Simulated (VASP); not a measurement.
# SnGeTe2 (R-3m) in VASP: further runs, part 2 of 3

VASP 6.6.1. Earlier steps stand in the parts before.

## (3) Single point, PBE (volume changed by -3%)

INCAR

```
  PREC = Accurate
  ENCUT = 520
  EDIFF = 1E-7
  ISMEAR = 0
  SIGMA = 0.01
  LREAL = F
  LASPH = T
  NELM = 60
  ALGO = Normal
  ISIF = 2
  LWAVE = F
  LCHARG = F
  GGA = PE
  NBANDS = 28
```

KPOINTS

```
Automatic mesh
0
Gamma
  6 6 6
```

POSCAR

```
SnGeTe2
1.0
    2.1713791368      1.2536463291      7.1200509718
   -2.1713791368      1.2536463291      7.1200509718
    0.0000000000     -2.5072926583      7.1200509718
Ge Sn Te
1 1 2
Direct
    1.0000000000      0.0000000000      0.0000000000
    0.5000000000      0.5000000000      0.5000000000
    0.2561335881      0.2561335881      0.2561335881
    0.7438664119      0.7438664119      0.7438664119
```

Potentials or basis: VASP PAW PBE potentials, release 64 (Ge_d, Sn_d, Te).

On the command line:

```
> cat potpaw_PBE.64/Ge_d/POTCAR potpaw_PBE.64/Sn_d/POTCAR potpaw_PBE.64/Te/POTCAR > POTCAR
> mpirun -np 1 vasp_std > vasp.out
```

OUTCAR:

```text
PREC = Accurate
   ENCUT = 520
   EDIFF = 1E-7
   ISMEAR = 0
   LREAL = F
   LASPH = T
   NELM = 60
   ISIF = 2
   GGA = PE

 ion  position               nearest neighbor table
   1  0.000  0.000  0.000-   4 3.00   3 3.00   4 3.00   4 3.00   3 3.00   3 3.00
   2  0.500  0.500  0.500-   3 3.15   4 3.15   3 3.15   3 3.15   4 3.15   4 3.15
   3  0.256  0.256  0.256-   1 3.00   1 3.00   1 3.00   2 3.15   2 3.15   2 3.15
   4  0.744  0.744  0.744-   1 3.00   1 3.00   1 3.00   2 3.15   2 3.15   2 3.15

  LATTYP: Found a trigonal (rhomboedric) cell.
 ALAT       =     7.5486185700
 COS(alpha) =     0.8345120581

  Lattice vectors:

 A1 = (   2.1713791368,   1.2536463291,   7.1200509718)
 A2 = (  -2.1713791368,   1.2536463291,   7.1200509718)
 A3 = (   0.0000000000,  -2.5072926583,   7.1200509718)

Analysis of symmetry for initial positions (statically):
=====================================================================
 Subroutine PRICEL returns:
 Original cell was already a primitive cell.

 Routine SETGRP: Setting up the symmetry group for a
 trigonal (rhombohedral) supercell.

 Subroutine GETGRP returns: Found 12 space group operations
 (whereof 12 operations were pure point group operations)
 out of a pool of 12 trial point group operations.

The static configuration has the point symmetry D_3d.

Analysis of symmetry for dynamics (positions and initial velocities):
=====================================================================
 Subroutine PRICEL returns:
 Original cell was already a primitive cell.

 Routine SETGRP: Setting up the symmetry group for a
 trigonal (rhombohedral) supercell.

 Subroutine GETGRP returns: Found 12 space group operations
 (whereof 12 operations were pure point group operations)
[... 115 lines left out ...]
   TEBEG  =    0.0;   TEEND  =   0.0 temperature during run
   PSTRESS=    0.0 pullay stress
   NELECT =      40.0000    total number of electrons
   NUPDOWN=      -1.0000    fix difference up-down
   EMIN   =  10.00;   EMAX   =-10.00  energy-range for DOS
   EFERMI =   0.00;   METHOD = LEGACY
   ISMEAR =     0;   SIGMA  =   0.01  broadening in eV -4-tet -1-fermi 0-gaus
   EFERMI_NEDOS =   21; number of points for ismear=-14 and -15
   IALGO  =     38    algorithm
   IMIX   =      4    mixing-type and parameters
     AMIX     =   0.40;   BMIX     =  1.00
     AMIX_MAG =   1.60;   BMIX_MAG =  1.00
  volume/ion in A,a.u.               =      29.07       196.19
  Fermi-wavevector in a.u.,A,eV,Ry     =   1.147043  2.167598 17.901299  1.315708
  Thomas-Fermi vector in A             =   2.283725
   LORBIT       =      0    0 simple, 1 ext, 2 COOP (PROOUT), +10 PAW based schemes
   GGA     = PE    functional components
   LHFCALC =     F    Hartree Fock is set to
   AEXX    =    0.0000 exact exchange contribution
   IVDW    =     0    specifies the selected vdW correction
   LEPSILON=     F    determine dielectric tensor
   LRPA    =     F    only Hartree local field effects (RPA)
 non-spin polarized calculation
 Gauss-broadening in eV      SIGMA  =   0.01
  energy-cutoff  :      520.00
  volume of cell :      116.29
 maximum number of plane-waves:      3147
   NGX = 29   NGY = 29   NGZ = 29

 number of electron      40.0000002 magnetization

 Free energy of the ion-electron system (eV)
  ---------------------------------------------------
  ext. energy  EPLUGINS =         0.00000000
  ---------------------------------------------------
  free energy    TOTEN  =       -15.32896430 eV

  energy without entropy =      -15.32896430  energy(sigma->0) =      -15.32896430

 E-fermi :   6.6885     XC(G=0):  -9.6514

 val. band max:        6.5689040578   @ k =   0.0000   0.0000   0.0000
 cond. band min:       6.7695026108   @ k =   0.5000   0.5000   0.0000
 fundamental gap:      0.2005985530
 Fermi energy:         6.6884663427

 k-point     1 :       0.0000    0.0000    0.0000
  band No.  band energies     occupation
      1     -18.5102      2.00000
      2     -18.5102      2.00000
      3     -18.5035      2.00000
      4     -18.5035      2.00000
      5     -18.5020      2.00000
      6     -15.2477      2.00000
[... 733 lines left out ...]
     27      11.8452      0.00000
     28      12.6795      0.00000

 [... further k-points ...]
[... 5 lines left out ...]
  --------------------------------------------------------------------------------------
  -------------------------------------------------------------------------------------
  Total        1.0579139      1.0579139      1.0720025      0.0000000     -0.0000000      0.0000000
  in kB       14.5752448     14.5752448     14.7693490      0.0000000     -0.0000000      0.0000000
  external PRESSURE =      14.6399462 kB  Pullay stress =       0.0000000 kB

 VOLUME and BASIS-vectors are now :
 -----------------------------------------------------------------------------
  energy-cutoff  :      520.00
  volume of cell :      116.29
      direct lattice vectors                 reciprocal lattice vectors
     2.171379137  1.253646329  7.120050972     0.230268400  0.132945523  0.046816144
    -2.171379137  1.253646329  7.120050972    -0.230268400  0.132945523  0.046816144
     0.000000000 -2.507292658  7.120050972     0.000000000 -0.265891046  0.046816144

 POSITION                                       TOTAL-FORCE (eV/Angst)
 -----------------------------------------------------------------------------------
      0.00000      0.00000      0.00000        -0.000000      0.000000      0.000000
      0.00000     -0.00000     10.68008         0.000000      0.000000      0.000000
      0.00000     -0.00000      5.47105        -0.000000     -0.000000      0.006015
      0.00000     -0.00000     15.88910        -0.000000      0.000000     -0.006015
 -----------------------------------------------------------------------------------
    total drift:                               -0.000000     -0.000000      0.000000

  FREE ENERGIE OF THE ION-ELECTRON SYSTEM (eV)
  ---------------------------------------------------
  free  energy   TOTEN  =       -15.3289642977 eV

  energy  without entropy=      -15.3289642977  energy(sigma->0) =      -15.32896430
```

OSZICAR:

```text
N       E                     dE             d eps       ncg     rms          rms(c)
DAV:   1     0.336890624666E+03    0.33689E+03   -0.18851E+04  2084   0.226E+03
DAV:   2     0.393600199348E+02   -0.29753E+03   -0.28837E+03  1816   0.620E+02
DAV:   3    -0.126098648576E+02   -0.51970E+02   -0.50948E+02  2172   0.162E+02
DAV:   4    -0.153176997360E+02   -0.27078E+01   -0.26998E+01  2096   0.403E+01
DAV:   5    -0.153931108953E+02   -0.75411E-01   -0.75403E-01  2272   0.739E+00    0.656E+00
DAV:   6    -0.153235549737E+02    0.69556E-01   -0.18689E-01  2352   0.255E+00    0.424E+00
DAV:   7    -0.153315433556E+02   -0.79884E-02   -0.10737E-01  2240   0.148E+00    0.459E-01
DAV:   8    -0.153285792116E+02    0.29641E-02   -0.20132E-02  2112   0.944E-01    0.338E-01
DAV:   9    -0.153288476745E+02   -0.26846E-03   -0.12192E-03  2056   0.184E-01    0.110E-01
DAV:  10    -0.153289470306E+02   -0.99356E-04   -0.91063E-05  2136   0.522E-02    0.262E-02
DAV:  11    -0.153289653673E+02   -0.18337E-04   -0.25351E-05  1932   0.310E-02    0.226E-02
DAV:  12    -0.153289649704E+02    0.39687E-06   -0.18713E-06  1840   0.861E-03    0.805E-03
DAV:  13    -0.153289642415E+02    0.72891E-06   -0.83862E-07  1908   0.657E-03    0.279E-03
DAV:  14    -0.153289642977E+02   -0.56201E-07   -0.82652E-08  1088   0.173E-03
   1 F= -.15328964E+02 E0= -.15328964E+02  d E =-.236870E-32
```

Wall time 2.8 min (1 thread of Intel Xeon Platinum 8559C (Emerald Rapids), shared host); peak memory 0.47 GiB.

Results:

| Property | Result |
| --- | --- |
| Free energy | -15.3290 eV |
| Pressure | 1.5 GPa |
| Largest force | 0.006 eV/Å |
| Band gap on the k mesh | 0.20 eV, indirect (least direct gap 0.23 eV) |

Forces on the atoms (eV/Å):
```
Ge   0.000  0.000  0.000
Sn   0.000  0.000  0.000
Te   0.000  0.000  0.006
Te   0.000  0.000 -0.006
```

Caveat: the cell differs from its parent crystal (volume changed by -3%); spin-orbit coupling is left out, which moves the levels of the heavy elements.

## (4) Single point, PBE

This run uses another cell than the first one, of 29.97 Å³/atom, 1.064 times its volume.

INCAR

```
PREC = Accurate ; ENCUT = 520
EDIFF = 1E-7 ; ISMEAR = 0
SIGMA = 0.01 ; LREAL = F
LASPH = T ; NELM = 80
ALGO = Normal ; ISIF = 2
LWAVE = F ; LCHARG = T
GGA = PE ; LELF = T
LVHAR = T ; NBANDS = 28
```

KPOINTS is that of step 3.

POSCAR

```
SnGeTe2
1.0
    2.1935375972      1.2664395222      7.1927095715
   -2.1935375972      1.2664395222      7.1927095715
    0.0000000000     -2.5328790444      7.1927095715
Ge Sn Te
1 1 2
Direct
    1.0000000000      0.0000000000      0.0000000000
    0.5000000000      0.5000000000      0.5000000000
    0.2561335881      0.2561335881      0.2561335881
    0.7438664119      0.7438664119      0.7438664119
```

On the command line:

```
> cat potpaw_PBE.64/Ge_d/POTCAR potpaw_PBE.64/Sn_d/POTCAR potpaw_PBE.64/Te/POTCAR > POTCAR
> mpirun -np 1 vasp_std > vasp.out
```

Wall time 2.7 min (1 thread of Intel Xeon Platinum 8559C (Emerald Rapids), shared host); peak memory 0.53 GiB.

The run converged. Its results:

```yaml
Free_energy: -15.3454 eV
Pressure: 0.0 GPa
Band_gap_on_the_k_mesh: 0.27 eV, indirect (least direct gap 0.30 eV)
```

Levels at points of the mesh, in eV from the valence-band top:
```csv
k point,band 16,band 17,band 18,band 19,band 20,band 21,band 22,band 23,band 24,band 25
"(0.00, 0.00, 0.00)",-1.84,-1.82,-1.45,-1.45,0.00,0.30,0.47,0.47,3.45,3.45
"(0.50, 0.00, 0.00)",-3.76,-3.02,-2.55,-2.53,-2.18,2.76,2.80,2.90,2.91,4.04
"(0.50, 0.50, 0.00)",-3.50,-3.46,-1.44,-1.42,-0.04,0.27,0.42,0.46,2.58,4.99
"(0.50, 0.50, 0.50)",-1.78,-1.65,-1.65,-1.33,-0.39,1.50,1.50,1.67,1.92,1.92
```

Caveat: spin-orbit coupling is left out, which moves the levels of the heavy elements. A k mesh can miss the band edges.

(Continued in part 3 of 3.)
